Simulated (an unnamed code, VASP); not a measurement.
# Two plane-wave programs on MgO

The input INCAR:

```
PREC = Accurate ; ENCUT = 840
EDIFF = 1E-6 ; ISMEAR = 0
SIGMA = 0.05 ; LREAL = False
LASPH = True ; NELM = 120
ALGO = Normal ; ISIF = 2
LWAVE = False ; LCHARG = False
GGA = PE ; NBANDS = 15
GGA_COMPAT = False
```

File KPOINTS:

```
Automatic mesh
0
Gamma
  10 10 10
```

The input POSCAR:

```
MgO
1.0
    0.0000000000      2.1272186771      2.1272186771
    2.1272186771      0.0000000000      2.1272186771
    2.1272186771      2.1272186771      0.0000000000
Mg O
1 1
Direct
    0.0066530921      0.0066530921     -0.0066530921
    0.4898929056      0.4898929056      0.5101070944
```

Input for the unnamed code:

```yaml
crystal:
  lattice:
    - [0.0, 2.1272186771, 2.1272186771]
    - [2.1272186771, 0.0, 2.1272186771]
    - [2.1272186771, 2.1272186771, 0.0]
  atoms:
    - { symbol: Mg, position: [0.0066530921, 0.0066530921, -0.0066530921] }
    - { symbol: O, position: [0.4898929056, 0.4898929056, 0.5101070944] }
basis:
  ecutwfc: 520.0
kpoints:
  mp_grid: { grid: [10, 10, 10] }
hamiltonian:
  xc: pbe
  pseudopotentials: { kind: paw, paw: { folder: soft_1 } }
scf:
  occupations: { method: gaussian, width: 0.05 }
output:
  forces: true
  stress: true
  eigenvalues: true
```

Change from the starting cell: mode 6 frozen in at -0.043 Å, equal normal strain along x, y and z +0.0000.

Alike in both runs: task single point; functional PBE; k mesh 10 × 10 × 10; occupations gaussian, width 0.05 eV; no spin polarisation.

|  | VASP | unnamed code |
| --- | --- | --- |
| version | VASP 6.6.1 | unnamed code |
| potentials or method | VASP PAW PBE potentials, release 64 (Mg_sv, O) | scalar-relativistic, plane waves, PAW |
| plane-wave cutoff (eV) | 840 | 520 |
| valence electrons in the cell | 16 | 16 |

```csv
,VASP,unnamed code,unnamed code less VASP
gap on the k mesh at the Fermi level (eV),4.45,4.46,+0.006
least direct gap on the mesh (eV),4.45,4.46,+0.006
pressure (GPa),0.4,0.5,+0.04
"traceless stress, the component that is largest in VASP (GPa)",1.10,1.08,-0.014
rms of the force components (eV/Å),0.205,0.202,-0.0034
```

Atom by atom the forces differ by 0.003 eV/Å (rms over components).

How long it took:

|  | unnamed code | VASP |
| --- | --- | --- |
| wall time | 1 s | not given |
| run on | 1 thread | 1 core |
| processor | AMD EPYC 9R45 (Zen 5) | Intel Xeon Platinum 8375C (Ice Lake) |
| launch command | `dft run input.yaml --threads 1 --pin off --max-ram 2048MiB --backend cpu --events-out ev --progress --plain --runs-dir out` | `mpirun -np 1 vasp_std > vasp.out` |

Each time is that of a single run on a shared host, so it is rough. A time includes anything else that the run computed. The unnamed code was a development build.
